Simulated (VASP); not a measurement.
# Si6Sn in VASP: a series of runs, part 2 of 2

VASP 6.6.1. Earlier steps stand in the parts before.

## Step 5: Single point, PBE

This run uses another cell than the first one, of 21.37 Å³/atom.

INCAR reads:

```
SYSTEM = Si6Sn
  ALGO = Normal
  EDIFF = 1E-6
  ENCUT = 500
  GGA = PE
  GGA_COMPAT = .False.
  ISIF = 2
  ISMEAR = 0
  LASPH = .True.
  LCHARG = .False.
  LREAL = .False.
  LWAVE = .False.
  NBANDS = 28
  NELM = 120
  PREC = Accurate
  SIGMA = 0.1
```

KPOINTS reads:

```
k-points
0
Gamma
  4 4 4
  0 0 0
```

POSCAR reads:

```
Si6Sn
1.0
   -3.3441231563      3.3441231563      3.3441231563
    3.3441231563     -3.3441231563      3.3441231563
    3.3441231563      3.3441231563     -3.3441231563
Si Sn
6 1
Direct
    0.5000000000      0.2500000000      0.7500000000
    0.7500000000      0.2500000000      0.5000000000
    0.2500000000      0.7500000000      0.5000000000
    0.2500000000      0.5000000000      0.7500000000
    0.5000000000      0.7500000000      0.2500000000
    0.7500000000      0.5000000000      0.2500000000
    0.0000000000      0.0000000000      0.0000000000
```

The run is started by

```bash
cat potpaw_PBE.64/Si/POTCAR potpaw_PBE.64/Sn_d/POTCAR > POTCAR
mpirun -np 1 vasp_std > vasp.out
```

Run time: 31 s. Hardware: 1 thread of Intel Xeon 8481C, shared host; peak memory 0.25 GiB.

Results (log left out):

| Item | Value |
| --- | --- |
| Free energy | -34.1167 eV |
| Pressure | 0.1 GPa |
| Band gap on the k mesh | zero (bands 19 and 20 overlap by 0.57 eV) |

Levels at points of the mesh, in eV from the Fermi level:
| k point | band 16 | band 17 | band 18 | band 19 | band 20 | band 21 | band 22 | band 23 |
| --- | --- | --- | --- | --- | --- | --- | --- | --- |
| (0.00, 0.00, 0.00) | -2.98 | -2.98 | -2.98 | 0.07 | 0.07 | 0.07 | 2.40 | 2.40 |
| (0.50, 0.00, 0.00) | -1.95 | -1.57 | -0.90 | -0.23 | 0.35 | 0.55 | 1.31 | 2.21 |
| (0.50, 0.50, 0.50) | -1.34 | -1.34 | -1.34 | -0.17 | -0.17 | -0.17 | 2.99 | 3.06 |

Caveat: semilocal functionals underestimate gaps, and a narrow one can read as zero; spin-orbit coupling is left out, which moves the levels of the heavy elements.

## Step 6: Single point, PBE

This run uses another cell than the first one, of 21.43 Å³/atom.

INCAR reads:

```
SYSTEM = Si6Sn
PREC = Accurate
ENCUT = 500
EDIFF = 1E-6
ISMEAR = 0
SIGMA = 0.1
LREAL = .FALSE.
LASPH = .TRUE.
NELM = 120
ALGO = Normal
ISIF = 2
LWAVE = .FALSE.
LCHARG = .FALSE.
GGA = PE
NBANDS = 28
GGA_COMPAT = .FALSE.
```

KPOINTS reads:

```
regular mesh
0
G
  8 8 8
  0 0 0
```

Changes to POSCAR since step 5:

```diff
@@ -2,5 +2,5 @@
 1.0
-   -3.3441231563      3.3441231563      3.3441231563
-    3.3441231563     -3.3441231563      3.3441231563
-    3.3441231563      3.3441231563     -3.3441231563
+   -3.3474343819      3.3474343819      3.3474343819
+    3.3474343819     -3.3474343819      3.3474343819
+    3.3474343819      3.3474343819     -3.3474343819
 Si Sn
```

Potentials or basis: VASP PAW PBE potentials, release 64 (Si, Sn_d).

The run is started by

```bash
cat potpaw_PBE.64/Si/POTCAR potpaw_PBE.64/Sn_d/POTCAR > POTCAR
mpirun -np 1 vasp_std > vasp.out
```

OUTCAR:

```text
SYSTEM = Si6Sn
   PREC = Accurate
   ENCUT = 500
   EDIFF = 1E-6
   ISMEAR = 0
   LREAL = .FALSE.
   LASPH = .TRUE.
   NELM = 120
   ISIF = 2
   GGA = PE

 ion  position               nearest neighbor table
   1  0.500  0.250  0.750-   2 2.37   4 2.37   6 2.37   3 2.37
   2  0.750  0.250  0.500-   1 2.37   4 2.37   6 2.37   5 2.37
   3  0.250  0.750  0.500-   1 2.37   4 2.37   5 2.37   6 2.37
   4  0.250  0.500  0.750-   1 2.37   3 2.37   5 2.37   2 2.37
   5  0.500  0.750  0.250-   2 2.37   3 2.37   6 2.37   4 2.37
   6  0.750  0.500  0.250-   2 2.37   3 2.37   5 2.37   1 2.37
   7  0.000  0.000  0.000-

  LATTYP: Found a body centered cubic cell.
 ALAT       =     6.6948687638

  Lattice vectors:

 A1 = (  -3.3474343819,   3.3474343819,   3.3474343819)
 A2 = (   3.3474343819,  -3.3474343819,   3.3474343819)
 A3 = (   3.3474343819,   3.3474343819,  -3.3474343819)

Analysis of symmetry for initial positions (statically):
=====================================================================
 Subroutine PRICEL returns:
 Original cell was already a primitive cell.

[... 177 lines left out ...]
  energy without entropy =      -34.14010181  energy(sigma->0) =      -34.14812809

 E-fermi :   6.1023     XC(G=0):  -9.5977

 val. band max:        6.0910149107   @ k =  -0.3750   0.5000   0.2500
 cond. band min:       6.1213195417   @ k =   0.5000   0.5000   0.5000
 fundamental gap:      0.0303046310
 Fermi energy:         6.1023187779

 k-point     1 :       0.0000    0.0000    0.0000
  band No.  band energies     occupation
      1     -15.8982      2.00000
      2     -15.8982      2.00000
      3     -15.8970      2.00000
      4     -15.8970      2.00000
      5     -15.8970      2.00000
      6      -5.8645      2.00000
[... 733 lines left out ...]
     27       9.8615      0.00000
     28      10.4664      0.00000

 [... further k-points ...]
[... 5 lines left out ...]
  --------------------------------------------------------------------------------------
  -------------------------------------------------------------------------------------
  Total       -0.1030247     -0.1030247     -0.1030247      0.0000000      0.0000000      0.0000000
  in kB       -1.1001599     -1.1001599     -1.1001599      0.0000000      0.0000000      0.0000000
  external PRESSURE =      -1.1001599 kB  Pullay stress =       0.0000000 kB

 VOLUME and BASIS-vectors are now :
 -----------------------------------------------------------------------------
  energy-cutoff  :      500.00
  volume of cell :      150.04
      direct lattice vectors                 reciprocal lattice vectors
    -3.347434382  3.347434382  3.347434382     0.000000000  0.149368126  0.149368126
     3.347434382 -3.347434382  3.347434382     0.149368126  0.000000000  0.149368126
     3.347434382  3.347434382 -3.347434382     0.149368126  0.149368126  0.000000000

 POSITION                                       TOTAL-FORCE (eV/Angst)
 -----------------------------------------------------------------------------------
      1.67372      3.34743      0.00000         0.000000      0.000000     -0.000000
     -0.00000      3.34743      1.67372        -0.000000      0.000000     -0.000000
      3.34743     -0.00000      1.67372         0.000000     -0.000000     -0.000000
      3.34743      1.67372      0.00000         0.000000     -0.000000     -0.000000
      1.67372     -0.00000      3.34743         0.000000      0.000000      0.000000
     -0.00000      1.67372      3.34743        -0.000000     -0.000000      0.000000
      0.00000      0.00000      0.00000         0.000000     -0.000000     -0.000000
 -----------------------------------------------------------------------------------
    total drift:                               -0.000000      0.000000     -0.000000

  FREE ENERGIE OF THE ION-ELECTRON SYSTEM (eV)
  ---------------------------------------------------
  free  energy   TOTEN  =       -34.1561543749 eV

  energy  without entropy=      -34.1401018069  energy(sigma->0) =      -34.14812809
```

OSZICAR:

```text
N       E                     dE             d eps       ncg     rms          rms(c)
DAV:   1     0.214631870372E+03    0.21463E+03   -0.15250E+04  1628   0.127E+03
DAV:   2    -0.958124973865E+01   -0.22421E+03   -0.21296E+03  1680   0.304E+02
DAV:   3    -0.348685358811E+02   -0.25287E+02   -0.24543E+02  2020   0.972E+01
DAV:   4    -0.358180110793E+02   -0.94948E+00   -0.94348E+00  2128   0.184E+01
DAV:   5    -0.358446185238E+02   -0.26607E-01   -0.26595E-01  2332   0.342E+00    0.854E+00
DAV:   6    -0.343279547706E+02    0.15167E+01   -0.21900E+00  1848   0.635E+00    0.483E+00
DAV:   7    -0.341665665638E+02    0.16139E+00   -0.12059E+00  2048   0.347E+00    0.156E+00
DAV:   8    -0.341794352723E+02   -0.12869E-01   -0.37055E-01  1920   0.328E+00    0.642E-01
DAV:   9    -0.341568241078E+02    0.22611E-01   -0.10625E-01  1920   0.175E+00    0.218E-01
DAV:  10    -0.341562640093E+02    0.56010E-03   -0.91551E-03  1844   0.387E-01    0.135E-01
DAV:  11    -0.341562548821E+02    0.91272E-05   -0.60396E-04  2156   0.127E-01    0.698E-02
DAV:  12    -0.341561609639E+02    0.93918E-04   -0.69546E-04  1960   0.157E-01    0.385E-02
DAV:  13    -0.341561536644E+02    0.72995E-05   -0.80710E-05  1896   0.462E-02    0.175E-02
DAV:  14    -0.341561543749E+02   -0.71052E-06   -0.33510E-06  1900   0.946E-03
   1 F= -.34156154E+02 E0= -.34148128E+02  d E =-.160526E-01
```

Wall time 90 s (1 thread of Intel Xeon 8481C, shared host); peak memory 0.3 GiB.

Results:

* Free energy: -34.1562 eV
* Pressure: -0.1 GPa
* Band gap on the k mesh: zero (bands 19 and 20 overlap by 0.65 eV)

Levels at points of the mesh, in eV from the Fermi level:
```csv
k point,band 17,band 18,band 19,band 20,band 21,band 22
"(0.00, 0.00, 0.00)",-2.82,-2.82,0.22,0.22,0.22,2.56
"(0.50, 0.00, 0.00)",-1.39,-0.72,-0.12,0.45,0.72,1.43
"(0.50, 0.50, 0.50)",-1.20,-1.20,0.02,0.02,0.02,3.14
```

Caveat: semilocal functionals underestimate gaps, and a narrow one can read as zero; spin-orbit coupling is left out, which moves the levels of the heavy elements.

## Step 7: Summary

```tsv
task	cell	k mesh	smearing	gap on the mesh (eV)	pressure (GPa)	largest force (eV/Å)
relaxation of cell and atoms	relaxed from a = 5.517 Å, angles 109.5°, 7 atoms, atomic positions A	4 × 4 × 4	gaussian 0.2 eV	-	0.0	0.08
single point	a = 6.491 Å, angles 109.5, 109.5, 109.5°, 7 atoms, atomic positions B	4 × 4 × 4	gaussian 0.2 eV	none	0.2	0.05
single point	a = 5.794 Å, angles 109.5°, 7 atoms, atomic positions C	4 × 4 × 4	gaussian 0.2 eV	none	0.0	0.06
single point	a = 5.792 Å, angles 109.5°, 7 atoms, atomic positions D	4 × 4 × 4	gaussian 0.1 eV	none	0.1	-
single point	a = 5.798 Å, angles 109.5°, 7 atoms, atomic positions D	8 × 8 × 8	gaussian 0.1 eV	none	-0.1	-
```

Alike in all rows: level PBE; potentials or basis VASP PAW PBE potentials, release 64 (Si, Sn_d); no spin polarisation; cutoff (eV) 500.

Caveats: spin-orbit coupling is left out, which moves the levels of the heavy elements; semilocal functionals underestimate gaps, and a narrow one can read as zero (at least some runs); the volume moved by over 15 % at a fixed basis, so the end points are rough (at least some runs); the highest band is partly filled, so the run has too few bands (at least some runs); the relaxation stopped at a loose force limit of 0.08 eV/Å, so its end isn't a converged minimum (at least some runs).

Total energies depend on the potentials used, so only differences within one code and one set of settings carry meaning.

The gap in the log of VASP goes by the Fermi energy; the results here count the filled bands.